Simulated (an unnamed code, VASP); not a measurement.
# Two plane-wave programs on TePtS

```
Pt S Te
1.0
     3.77339    0.00000    0.00000
    -1.88669    3.26785    0.00000
     0.00000    0.00000   30.10577
Pt S Te
1 1 1
Direct
  0.00000 0.00000 0.30152
  0.33333 0.66667 0.34150
  0.66667 0.33333 0.25382
```

Alike in both runs: task single point; functional PBE; k mesh 6 × 6 × 1; no spin polarisation.

|  | VASP | unnamed code |
| --- | --- | --- |
| version | VASP 6.6.1 | unnamed code |
| potentials or method | VASP PAW PBE potentials, release 64 (Pt, S, Te) | plane waves, PAW |
| plane-wave cutoff (eV) | 520 | 420 |
| occupations | gaussian, width 0.01 eV | fixed |
| valence electrons in the cell | 22 | 40 |

|  | VASP | unnamed code | unnamed code less VASP |
| --- | --- | --- | --- |
| gap on the k mesh at the Fermi level (eV) | 0.96 | 0.96 | -0.005 |

VASP's potentials hold 22 valence electrons a cell and the unnamed code's 40, so a difference there can come from the potentials and not from the codes.

Neither program's run includes spin-orbit coupling.

Run times:

|  | VASP | unnamed code |
| --- | --- | --- |
| wall time | not given | 34 s |
| run on | 1 core | 2 threads |
| processor | Intel Xeon 8259CL | AMD EPYC 7R13 (Zen 3) |
| launch command | `mpirun -np 1 vasp_std > vasp.out` | `dft run input.yaml --threads 2 --pin off --max-ram 29491MiB --backend cpu --events-out ev --progress --plain --runs-dir out` |

Each time is that of a single run on a shared host, so it is rough. A run may also have computed things that aren't shown. The unnamed code was a development build. These times show the scale of the cost.
